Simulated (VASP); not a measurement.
# Pb (P6_3/mmc) in VASP: a series of runs

Pb is run at these levels: r2SCAN; tasks: single point.

Everything below comes from runs of VASP 6.6.1. Logs are shortened: lines on timing, memory, paths and dates and some standing lists are left out, and cuts for length are marked.

### Step 1. The cell of the first run

The structure is hexagonal, space group P6_3/mmc (No. 194). Conventional cell: a = 2.990 Å, b = 2.990 Å, c = 5.852 Å, α = 90.00°, β = 90.00°, γ = 120.00°. Within 3.9 Å of Pb (site symmetry -6m2) lie 12 Pb at 2.99 to 3.40 Å.

This isn't the form of Pb at room conditions, which is fcc.

### Step 2. Single point, r2SCAN

Contents of POSCAR:

```
Pb
1.0
    2.9897915431      0.0000000000      0.0000000000
   -1.4948957715      2.5892354283      0.0000000000
    0.0000000000      0.0000000000      5.8518436614
Pb
2
Direct
    0.3333333333      0.6666666667      0.2500000000
    0.6666666667      0.3333333333      0.7500000000
```

Contents of INCAR.step1:

```
ALGO = Normal
EDIFF = 1E-5
ENCUT = 550
GGA = PE
GGA_COMPAT = False
ISMEAR = 0
LASPH = True
LCHARG = False
LREAL = False
LWAVE = True
NBANDS = 21
NELM = 120
PREC = Accurate
SIGMA = 0.1
```

Contents of INCAR.step2:

```
ALGO = Normal
EDIFF = 1E-6
ENCUT = 550
GGA_COMPAT = False
ISIF = 2
ISMEAR = 0
ISTART = 1
LASPH = True
LCHARG = True
LELF = True
LMIXTAU = True
LREAL = False
LVHAR = True
LWAVE = False
METAGGA = R2SCAN
NBANDS = 21
NELM = 120
PREC = Accurate
SIGMA = 0.1
```

Contents of KPOINTS:

```
k-points
0
Gamma
  6 6 4
```

Potentials or basis: VASP PAW PBE potentials, release 64 (Pb_d).

On the command line:

```console
$ cat potpaw_PBE.64/Pb_d/POTCAR > POTCAR
$ cp INCAR.step1 INCAR
$ mpirun -np 1 vasp_std > vasp.out
$ cp INCAR.step2 INCAR
$ mpirun -np 1 vasp_std > vasp.out
```

OUTCAR:

```text
EDIFF = 1E-6
   ENCUT = 550
   ISIF = 2
   ISMEAR = 0
   ISTART = 1
   LASPH = True
   LREAL = False
   METAGGA = R2SCAN
   NELM = 120
   PREC = Accurate

 ion  position               nearest neighbor table
   1  0.333  0.667  0.250-   2 3.40   2 3.40   2 3.40   2 3.40   2 3.40   2 3.40
   2  0.667  0.333  0.750-   1 3.40   1 3.40   1 3.40   1 3.40   1 3.40   1 3.40

  LATTYP: Found a hexagonal cell.
 ALAT       =     2.9897915431
 C/A-ratio  =     1.9572748056

  Lattice vectors:

 A1 = (   2.9897915431,   0.0000000000,   0.0000000000)
 A2 = (  -1.4948957715,   2.5892354283,   0.0000000000)
 A3 = (   0.0000000000,   0.0000000000,   5.8518436614)

Analysis of symmetry for initial positions (statically):
=====================================================================
 Subroutine PRICEL returns:
 Original cell was already a primitive cell.

 Routine SETGRP: Setting up the symmetry group for a
 hexagonal supercell.

 Subroutine GETGRP returns: Found 24 space group operations
 (whereof 12 operations were pure point group operations)
 out of a pool of 24 trial point group operations.

The static configuration has the point symmetry D_3d.
 The point group associated with its full space group is D_6h.

Analysis of symmetry for dynamics (positions and initial velocities):
=====================================================================
 Subroutine PRICEL returns:
 Original cell was already a primitive cell.

 Routine SETGRP: Setting up the symmetry group for a
 hexagonal supercell.

 Subroutine GETGRP returns: Found 24 space group operations
 (whereof 12 operations were pure point group operations)
 out of a pool of 24 trial point group operations.

The dynamic configuration has the point symmetry D_3d.
 The point group associated with its full space group is D_6h.

 Subroutine INISYM returns: Found 24 space group operations
 (whereof 12 operations are pure point group operations),
 and found     1 'primitive' translations

----------------------------------------------------------------------------------------

                                     Primitive cell

  volume of cell :      45.3007

  direct lattice vectors                    reciprocal lattice vectors
     2.989791543  0.000000000  0.000000000     0.334471479  0.193107199  0.000000000
    -1.494895771  2.589235428  0.000000000     0.000000000  0.386214397  0.000000000
     0.000000000  0.000000000  5.851843661     0.000000000  0.000000000  0.170886315

  length of vectors
     2.989791543  2.989791543  5.851843661     0.386214397  0.386214397  0.170886315

  position of ions in fractional coordinates (direct lattice)
     0.333333333  0.666666667  0.250000000
     0.666666667  0.333333333  0.750000000

  ion indices of the primitive-cell ions
   primitive index   ion index
                 1           1
                 2           2

----------------------------------------------------------------------------------------

 KPOINTS: k-points

Automatic generation of k-mesh.
 Grid dimensions read from file:
 generate k-points for:    6    6    4

 Generating k-lattice:

  Cartesian coordinates                     Fractional coordinates (reciprocal lattice)
     0.055745247  0.032184533  0.000000000     0.166666667  0.000000000  0.000000000
     0.000000000  0.064369066  0.000000000     0.000000000  0.166666667  0.000000000
     0.000000000  0.000000000  0.042721579     0.000000000  0.000000000  0.250000000

  Length of vectors
     0.064369066  0.064369066  0.042721579

  Shift w.r.t. Gamma in fractional coordinates (k-lattice)
     0.000000000  0.000000000  0.000000000

 Subroutine IBZKPT returns following result:
 ===========================================

 Found     21 irreducible k-points:

 Following reciprocal coordinates:
            Coordinates               Weight
  0.000000  0.000000  0.000000      1.000000
  0.166667  0.000000  0.000000      6.000000
  0.333333  0.000000  0.000000      6.000000
  0.500000  0.000000  0.000000      3.000000
  0.166667  0.166667  0.000000      6.000000
  0.333333  0.166667  0.000000     12.000000
[... 13 lines left out ...]
  0.333333  0.166667  0.500000     12.000000
  0.333333  0.333333  0.500000      2.000000
   k-points           NKPTS =     21   k-points in BZ     NKDIM =     21   number of bands    NBANDS=     21
   number of dos      NEDOS =    301   number of ions     NIONS =      2
   total plane-waves  NPLWV =  27648
   dimension x,y,z NGX =    24 NGY =   24 NGZ =   48
   dimension x,y,z NGXF=    48 NGYF=   48 NGZF=   96
   ions per type =               2
   NGX,Y,Z   is equivalent  to a cutoff of  13.35, 13.35, 13.64 a.u.
   NGXF,Y,Z  is equivalent  to a cutoff of  26.69, 26.69, 27.27 a.u.
 SYSTEM =  unknown system
   PREC   = accura    normal or accurate (medium, high low for compatibility)
   ISTART =      1    job   : 0-new  1-cont  2-samecut
   ICHARG =      0    charge: 1-file 2-atom 10-const
   ISPIN  =      1    spin polarized calculation?
   LNONCOLLINEAR =      F non collinear calculations
   LSORBIT =      F    spin-orbit coupling
   LASPH  =      T    aspherical Exc in radial PAW
   ENCUT  =  550.0 eV  40.42 Ry    6.36 a.u.   5.72  5.72 11.19*2*pi/ulx,y,z
   NELM   =    120;   NELMIN=  2; NELMDL=  0     # of ELM steps
   EDIFF  = 0.1E-05   stopping-criterion for ELM
   LREAL  =      F    real-space projection
   EDIFFG = 0.1E-04   stopping-criterion for IOM
   NSW    =      0    number of steps for IOM
   IBRION =     -1    ionic relax: 0-MD 1-quasi-New 2-CG
   NFREE  =      0    steps in history (QN), initial steepest desc. (CG)
   ISIF   =      2    stress and relaxation
   ISYM   =      2    0-nonsym 1-usesym 2-fastsym
   POTIM  = 0.5000    time-step for ionic-motion
   TEBEG  =    0.0;   TEEND  =   0.0 temperature during run
   PSTRESS=    0.0 pullay stress
   NELECT =      28.0000    total number of electrons
   NUPDOWN=      -1.0000    fix difference up-down
   EMIN   =  10.00;   EMAX   =-10.00  energy-range for DOS
   EFERMI =   0.00;   METHOD = LEGACY
   ISMEAR =     0;   SIGMA  =   0.10  broadening in eV -4-tet -1-fermi 0-gaus
   EFERMI_NEDOS =   21; number of points for ismear=-14 and -15
   IALGO  =     38    algorithm
   IMIX   =      4    mixing-type and parameters
     AMIX     =   0.40;   BMIX     =  1.00
     AMIX_MAG =   1.60;   BMIX_MAG =  1.00
  volume/ion in A,a.u.               =      22.65       152.85
  Fermi-wavevector in a.u.,A,eV,Ry     =   1.394523  2.635267 26.459186  1.944695
  Thomas-Fermi vector in A             =   2.518064
   LORBIT       =      0    0 simple, 1 ext, 2 COOP (PROOUT), +10 PAW based schemes
   METAGGA = R2SCAN    functional components
   LHFCALC =     F    Hartree Fock is set to
   AEXX    =    0.0000 exact exchange contribution
   IVDW    =     0    specifies the selected vdW correction
   LEPSILON=     F    determine dielectric tensor
   LRPA    =     F    only Hartree local field effects (RPA)
 non-spin polarized calculation
 Gauss-broadening in eV      SIGMA  =   0.10
  energy-cutoff  :      550.00
  volume of cell :       45.30
 maximum number of plane-waves:      1340
 NGX is ok and might be reduce to    24
   NGX = 11   NGY = 11   NGZ = 23

 number of electron      28.0000001 magnetization

 Free energy of the ion-electron system (eV)
  ---------------------------------------------------
  ext. energy  EPLUGINS =         0.00000000
  ---------------------------------------------------
  free energy    TOTEN  =      -111.07442636 eV

  energy without entropy =     -111.06850208  energy(sigma->0) =     -111.07146422

 E-fermi :  11.2682     XC(G=0): -12.5859

 val. band max:       11.1998445430   @ k =   0.3333   0.1667   0.2500
 cond. band min:      11.4948472199   @ k =   0.1667   0.1667   0.5000
 fundamental gap:      0.2950026768
 Fermi energy:        11.2681563742

 k-point     1 :       0.0000    0.0000    0.0000
  band No.  band energies     occupation
      1      -7.5568      2.00000
      2      -7.4972      2.00000
      3      -7.2947      2.00000
      4      -7.2947      2.00000
      5      -7.2699      2.00000
      6      -7.2699      2.00000
[... 13 lines left out ...]
     20      23.7264      0.00000
     21      23.7264      0.00000

 k-point     2 :       0.1667    0.0000    0.0000
  band No.  band energies     occupation
      1      -7.5045      2.00000
      2      -7.4086      2.00000
      3      -7.2713      2.00000
      4      -7.1835      2.00000
      5      -7.0734      2.00000
      6      -7.0529      2.00000
[... 13 lines left out ...]
     20      22.3828      0.00000
     21      22.8518      0.00000

 k-point     3 :       0.3333    0.0000    0.0000
  band No.  band energies     occupation
      1      -7.7219      2.00000
      2      -7.6025      2.00000
      3      -7.2022      2.00000
      4      -6.9941      2.00000
      5      -6.9193      2.00000
      6      -6.8740      2.00000
[... 13 lines left out ...]
     20      20.9444      0.00000
     21      22.4485      0.00000

 k-point     4 :       0.5000    0.0000    0.0000
  band No.  band energies     occupation
      1      -7.8369      2.00000
      2      -7.7108      2.00000
      3      -7.3609      2.00000
      4      -7.1081      2.00000
      5      -6.9191      2.00000
      6      -6.7594      2.00000
[... 13 lines left out ...]
     20      21.6940      0.00000
     21      23.5649      0.00000

 k-point     5 :       0.1667    0.1667    0.0000
  band No.  band energies     occupation
      1      -7.4262      2.00000
      2      -7.3935      2.00000
      3      -7.1927      2.00000
      4      -7.1493      2.00000
      5      -7.0552      2.00000
      6      -7.0096      2.00000
[... 13 lines left out ...]
     20      20.9426      0.00000
     21      22.4463      0.00000
[... 310 lines left out ...]
     20      19.0041      0.00000
     21      21.1327      0.00000

 k-point    19 :       0.1667    0.1667    0.5000
  band No.  band energies     occupation
      1      -7.3989      2.00000
      2      -7.3989      2.00000
      3      -7.2390      2.00000
      4      -7.2390      2.00000
      5      -6.9831      2.00000
      6      -6.9831      2.00000
[... 13 lines left out ...]
     20      24.2264      0.00000
     21      24.5485      0.00000

 k-point    20 :       0.3333    0.1667    0.5000
  band No.  band energies     occupation
      1      -7.4907      2.00000
      2      -7.4907      2.00000
      3      -7.2521      2.00000
      4      -7.2521      2.00000
      5      -6.8756      2.00000
      6      -6.8756      2.00000
[... 13 lines left out ...]
     20      20.2385      0.00000
     21      22.9660      0.00000

 k-point    21 :       0.3333    0.3333    0.5000
  band No.  band energies     occupation
      1      -7.1848      2.00000
      2      -7.1848      2.00000
      3      -7.0731      2.00000
      4      -7.0731      2.00000
      5      -6.9844      2.00000
      6      -6.9844      2.00000
[... 13 lines left out ...]
     20      19.8924      0.00000
     21      20.4586      0.00000

------------------------ aborting loop because EDIFF is reached ----------------------------------------

  FORCE on cell =-STRESS in cart. coord.  units (eV):
  Direction    XX          YY          ZZ          XY          YZ          ZX
  --------------------------------------------------------------------------------------
  -------------------------------------------------------------------------------------
  Total       11.2510037     11.2510037      5.4786822      0.0000000     -0.0000000      0.0000000
  in kB      397.9208407    397.9208407    193.7677621      0.0000000     -0.0000000      0.0000000
  external PRESSURE =     329.8698145 kB  Pullay stress =       0.0000000 kB

 VOLUME and BASIS-vectors are now :
 -----------------------------------------------------------------------------
  energy-cutoff  :      550.00
  volume of cell :       45.30
      direct lattice vectors                 reciprocal lattice vectors
     2.989791543  0.000000000  0.000000000     0.334471479  0.193107199  0.000000000
    -1.494895771  2.589235428  0.000000000     0.000000000  0.386214397  0.000000000
     0.000000000  0.000000000  5.851843661     0.000000000  0.000000000  0.170886315

 POSITION                                       TOTAL-FORCE (eV/Angst)
 -----------------------------------------------------------------------------------
     -0.00000      1.72616      1.46296         0.000000      0.000000      0.000000
      1.49490      0.86308      4.38888        -0.000000      0.000000      0.000000
 -----------------------------------------------------------------------------------
    total drift:                                0.000000     -0.000000      0.000000

  FREE ENERGIE OF THE ION-ELECTRON SYSTEM (eV)
  ---------------------------------------------------
  free  energy   TOTEN  =      -111.0744263625 eV

  energy  without entropy=     -111.0685020771  energy(sigma->0) =     -111.07146422
```

Run time: 98 s. Hardware: 1 thread of Intel Xeon (Emerald Rapids), shared host; peak memory 0.17 GiB.

Results:

| Item | Value |
| --- | --- |
| Free energy | -111.0744 eV |
| Pressure | 33.0 GPa |
| Band gap on the k mesh | zero (bands 14 and 15 overlap by 7.46 eV) |

Stress tensor (GPa, compression positive):
```
39.79  0.00  0.00
 0.00 39.79  0.00
 0.00  0.00 19.38
```

Caveat: the k points lie up to 0.40 Å⁻¹ apart, too coarse for converged energies and pressures of a metal; the PAW data sets were made with another functional, which shifts forces and pressure a little; spin-orbit coupling is left out, which moves the levels of the heavy elements.

### Step 3. Single point, r2SCAN

This run uses another cell than the first one, of 31.81 Å³/atom.

Contents of POSCAR:

```
Pb
1.0
    3.3696380509      0.0000000000      0.0000000000
   -1.6848190254      2.9181921537      0.0000000000
    0.0000000000      0.0000000000      6.4689188646
Pb
2
Direct
    0.3333333333      0.6666666667      0.2500000000
    0.6666666667      0.3333333333      0.7500000000
```

Contents of INCAR.step1:

```
PREC = Accurate
ENCUT = 550
ISMEAR = 0
SIGMA = 0.1
LREAL = False
LASPH = True
NELM = 120
NBANDS = 21
GGA = PE
ALGO = Normal
EDIFF = 1E-5
LWAVE = True
LCHARG = False
GGA_COMPAT = False
```

Contents of INCAR.step2:

```
PREC = Accurate
ENCUT = 550
EDIFF = 1E-6
ISMEAR = 0
SIGMA = 0.1
LREAL = False
LASPH = True
NELM = 120
ALGO = Normal
ISIF = 2
LWAVE = False
LCHARG = False
METAGGA = R2SCAN
LMIXTAU = True
NBANDS = 21
ISTART = 1
GGA_COMPAT = False
```

Contents of KPOINTS:

```
Automatic mesh
0
Gamma
  6 6 4
```

Potentials or basis: VASP PAW PBE potentials, release 64 (Pb_d).

On the command line:

```console
$ cat potpaw_PBE.64/Pb_d/POTCAR > POTCAR
$ cp INCAR.step1 INCAR
$ mpirun -np 1 vasp_std > vasp.out
$ cp INCAR.step2 INCAR
$ mpirun -np 1 vasp_std > vasp.out
```

OUTCAR:

```text
PREC = Accurate
   ENCUT = 550
   EDIFF = 1E-6
   ISMEAR = 0
   LREAL = False
   LASPH = True
   NELM = 120
   ISIF = 2
   METAGGA = R2SCAN
   ISTART = 1

 ion  position               nearest neighbor table
   1  0.333  0.667  0.250-   2 3.77   2 3.77   2 3.77   2 3.77   2 3.77   2 3.77
   2  0.667  0.333  0.750-   1 3.77   1 3.77   1 3.77   1 3.77   1 3.77   1 3.77

  LATTYP: Found a hexagonal cell.
 ALAT       =     3.3696380509
 C/A-ratio  =     1.9197666832

  Lattice vectors:

[... 688 lines left out ...]
------------------------ aborting loop because EDIFF is reached ----------------------------------------

  FORCE on cell =-STRESS in cart. coord.  units (eV):
  Direction    XX          YY          ZZ          XY          YZ          ZX
  --------------------------------------------------------------------------------------
  -------------------------------------------------------------------------------------
  Total        0.0772942      0.0772942      0.0431768      0.0000000     -0.0000000     -0.0000000
  in kB        1.9468328      1.9468328      1.0875080      0.0000000     -0.0000000     -0.0000000
  external PRESSURE =       1.6603912 kB  Pullay stress =       0.0000000 kB

 VOLUME and BASIS-vectors are now :
 -----------------------------------------------------------------------------
  energy-cutoff  :      550.00
  volume of cell :       63.61
      direct lattice vectors                 reciprocal lattice vectors
     3.369638051  0.000000000  0.000000000     0.296767779  0.171338957  0.000000000
    -1.684819025  2.918192154  0.000000000     0.000000000  0.342677914  0.000000000
     0.000000000  0.000000000  6.468918865     0.000000000  0.000000000  0.154585337

 POSITION                                       TOTAL-FORCE (eV/Angst)
 -----------------------------------------------------------------------------------
     -0.00000      1.94546      1.61723        -0.000000      0.000000      0.000000
      1.68482      0.97273      4.85169         0.000000     -0.000000      0.000000
 -----------------------------------------------------------------------------------
    total drift:                                0.000000     -0.000000      0.000000

  FREE ENERGIE OF THE ION-ELECTRON SYSTEM (eV)
  ---------------------------------------------------
  free  energy   TOTEN  =      -112.4748370004 eV

  energy  without entropy=     -112.4702991041  energy(sigma->0) =     -112.47256805
```

OUTCAR.step1:

```text
PREC = Accurate
   ENCUT = 550
   ISMEAR = 0
   LREAL = False
   LASPH = True
[... 723 lines left out ...]
     -0.00000      1.94546      1.61723        -0.000000      0.000000      0.000000
      1.68482      0.97273      4.85169         0.000000     -0.000000      0.000000
 -----------------------------------------------------------------------------------
    total drift:                                0.000000     -0.000000      0.000000

  FREE ENERGIE OF THE ION-ELECTRON SYSTEM (eV)
  ---------------------------------------------------
  free  energy   TOTEN  =        -7.0326178294 eV

  energy  without entropy=       -7.0282158554  energy(sigma->0) =       -7.03041684
```

OSZICAR.step1:

```text
N       E                     dE             d eps       ncg     rms          rms(c)
DAV:   1     0.295422432538E+03    0.29542E+03   -0.15070E+04   887   0.168E+03
DAV:   2     0.146885570652E+02   -0.28073E+03   -0.27442E+03   887   0.410E+02
DAV:   3    -0.636107475288E+01   -0.21050E+02   -0.20744E+02  1053   0.137E+02
DAV:   4    -0.702053066121E+01   -0.65946E+00   -0.65895E+00  1097   0.277E+01
DAV:   5    -0.705496110699E+01   -0.34430E-01   -0.34429E-01  1210   0.578E+00    0.743E-01
DAV:   6    -0.703724895990E+01    0.17712E-01   -0.35574E-02  1206   0.245E+00    0.377E-01
DAV:   7    -0.703268768959E+01    0.45613E-02   -0.14295E-02  1221   0.155E+00    0.127E-01
DAV:   8    -0.703262620269E+01    0.61487E-04   -0.13837E-03  1166   0.482E-01    0.166E-02
DAV:   9    -0.703261782944E+01    0.83733E-05   -0.88730E-05  1133   0.138E-01
   1 F= -.70326178E+01 E0= -.70304168E+01  d E =-.440197E-02
```

Run time: 66 s. Hardware: 1 thread of Intel Xeon 8481C, shared host; peak memory 0.2 GiB.

Results:

- Free energy: -112.4748 eV
- Pressure: 0.2 GPa
- Band gap on the k mesh: zero (bands 14 and 15 overlap by 6.07 eV)

Stress tensor (GPa, compression positive):
```
0.19 0.00 0.00
0.00 0.19 0.00
0.00 0.00 0.11
```

Caveat: the PAW data sets were made with another functional, which shifts forces and pressure a little; spin-orbit coupling is left out, which moves the levels of the heavy elements.

The gap in the log of VASP goes by the Fermi energy; the results here count the filled bands.